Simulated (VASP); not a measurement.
The system is Cu.

```
Cu
1.0
     4.55456    0.00000    0.00000
     0.00000    4.55456    0.00000
     0.00000    0.00000    4.55456
Cu
8
Direct
  0.00000 0.00000 0.00000
  0.50000 0.50000 0.50000
  0.25000 0.00000 0.50000
  0.75000 0.00000 0.50000
  0.50000 0.25000 0.00000
  0.50000 0.75000 0.00000
  0.00000 0.50000 0.25000
  0.00000 0.50000 0.75000
```

| Item | Value |
| --- | --- |
| Program | VASP 6.6.1 |
| Task | relaxation of cell and atoms |
| Functional | BLYP |
| Potentials or basis | VASP PAW PBE potentials, release 64 (Cu) |
| Cutoff | 600 eV |
| k mesh | 6 × 6 × 6 |
| Occupations | fermi-dirac, width 0.1 eV |
| Spin | no spin polarisation |

At the start: pressure 14.8 GPa; volume 11.81 Å³/atom.

**Question.** Where does the relaxation end?

**Answer.** Over 4 steps the energy falls by 54.0 meV/atom and the volume is 13.14 Å³/atom (+11.3 %); space group Pm-3n (No. 223, to 0.1 Å) before and after.

Step by step:
| step | energy change (eV) | largest force (eV/Å) | pressure (GPa) | volume (Å³) |
| --- | --- | --- | --- | --- |
| 1 | 0.0000 | 0.0000 | 14.85 | 94.48 |
| 2 | -0.3557 | 0.0000 | -4.54 | 110.25 |
| 3 | -0.4319 | 0.0000 | 0.12 | 104.93 |
| 4 | -0.4320 | 0.0000 | -0.07 | 105.14 |

Final structure:
```cif
data_structure
_symmetry_space_group_name_H-M 'P 1'
_symmetry_Int_Tables_number 1
_cell_length_a 4.7198
_cell_length_b 4.7198
_cell_length_c 4.7198
_cell_angle_alpha 90.000
_cell_angle_beta 90.000
_cell_angle_gamma 90.000
_cell_volume 105.14
loop_
_atom_site_label
_atom_site_type_symbol
_atom_site_fract_x
_atom_site_fract_y
_atom_site_fract_z
_atom_site_occupancy
Cu1 Cu 0.00000 0.00000 0.00000 1
Cu2 Cu 0.50000 0.50000 0.50000 1
Cu3 Cu 0.25000 0.00000 0.50000 1
Cu4 Cu 0.75000 0.00000 0.50000 1
Cu5 Cu 0.50000 0.25000 0.00000 1
Cu6 Cu 0.50000 0.75000 0.00000 1
Cu7 Cu 0.00000 0.50000 0.25000 1
Cu8 Cu 0.00000 0.50000 0.75000 1
```

Caveat: the PAW data sets were made with another functional, which shifts forces and pressure a little.

Time and hardware: the BLYP cell relaxation behind this (8 atoms in its input) took 8.3 min (wall time) on one MPI rank of Intel Xeon Platinum 8488C (Sapphire Rapids). Launch command: `mpirun -np 1 vasp_std > vasp.out`. The host was shared with other jobs, which can slow a run.
